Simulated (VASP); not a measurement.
Write the native input for VASP 6.6.1 that does the following.

```
Task                   : single point
Functional             : r2SCAN
Potentials or basis    : VASP PAW PBE potentials, release 64 (Ti_sv)
Cutoff                 : 520 eV
k mesh                 : 14 × 14 × 4
Occupations            : fermi-dirac, width 0.1 eV
Spin                   : no spin polarisation
Dipole correction      : no
Further INCAR settings : ALGO = Normal; EDIFF = 1e-06; NBANDS = 32
```

Crystal: Ti.

```
Ti
1.0
     2.80879    0.00000    0.00000
    -1.40440    2.43249    0.00000
     0.00000    0.00000    8.98009
Ti
4
Direct
  0.00000 0.00000 0.00000
  0.00000 0.00000 0.50000
  0.33333 0.66667 0.25000
  0.66667 0.33333 0.75000
```

The input as run:

POSCAR

```
Ti
1.0
    2.8087921745      0.0000000000      0.0000000000
   -1.4043960872      2.4324853771      0.0000000000
    0.0000000000      0.0000000000      8.9800911834
Ti
4
Direct
    0.0000000000      0.0000000000      0.0000000000
    1.0000000000      0.0000000000      0.5000000000
    0.3333333333      0.6666666667      0.2500000000
    0.6666666667      0.3333333333      0.7500000000
```

INCAR.step1

```
SYSTEM = Ti
  PREC = Accurate
  ENCUT = 520
  ISMEAR = -1
  SIGMA = 0.1
  LREAL = .False.
  LASPH = .True.
  NELM = 100
  NBANDS = 32
  GGA = PE
  ALGO = Normal
  EDIFF = 1E-4
  LWAVE = .True.
  LCHARG = .False.
```

INCAR.step2

```
SYSTEM = Ti
  PREC = Accurate
  ENCUT = 520
  EDIFF = 1E-6
  ISMEAR = -1
  SIGMA = 0.1
  LREAL = .False.
  LASPH = .True.
  NELM = 100
  ALGO = Normal
  ISIF = 2
  LWAVE = .False.
  LCHARG = .False.
  METAGGA = R2SCAN
  LMIXTAU = .True.
  NBANDS = 32
  ISTART = 1
```

KPOINTS

```
Automatic mesh
0
Gamma
  14 14 4
  0 0 0
```

Potentials or basis: VASP PAW PBE potentials, release 64 (Ti_sv).

Launch:

```sh
$ cat potpaw_PBE.64/Ti_sv/POTCAR > POTCAR
$ cp INCAR.step1 INCAR
$ mpirun -np 1 vasp_std > vasp.out
$ cp INCAR.step2 INCAR
$ mpirun -np 1 vasp_std > vasp.out
```

It gave:

```
Pressure               : 18.8 GPa
Band gap on the k mesh : zero (bands 24 and 25 overlap by 1.42 eV)
```

Caveat: the cell stands under pressure; the PAW data sets were made with another functional, which shifts forces and pressure a little.

It took 5.3 min on 1 thread of Intel(R) Xeon(R) 6975P-C (Granite Rapids), with other jobs on the host, peak memory 0.26 GiB.
